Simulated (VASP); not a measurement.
# Sc: single point with LDA

Sc:

```xyz
1
Lattice="0.0000 2.2402 2.2402 2.2402 0.0000 2.2402 2.2402 2.2402 0.0000" Properties=species:S:1:pos:R:3 pbc="T T T"
Sc    0.0000    0.0000    0.0000
```

This isn't the form of Sc at room conditions, which is hcp.

- Program: VASP 6.6.1
- Task: single point
- Functional: LDA
- Potentials or basis: VASP PAW LDA potentials, release 64 (Sc_sv)
- Cutoff: 500 eV
- k mesh: 12 × 12 × 12
- Occupations: fermi-dirac, width 0.1 eV
- Spin: non-collinear spin, zero start, spin-orbit coupling
- Starting moments: [[0.0, 0.0, 0.0]] μB
- Dipole correction: no
- Further INCAR settings: ALGO = Normal; EDIFF = 1e-06; NBANDS = 22

```yaml
Pressure: 0.0 GPa
Net_moment: 0.00 μB per cell
Valence_electrons_inside_the_program's_atomic_spheres: Sc 9.52
```

Moments on the atoms (μB; x, y, z):
```
Sc  0.00 0.00 0.00
```

Wall time 45 s on 1 thread of Intel Xeon 8481C, on a shared host, peak memory 0.2 GiB.
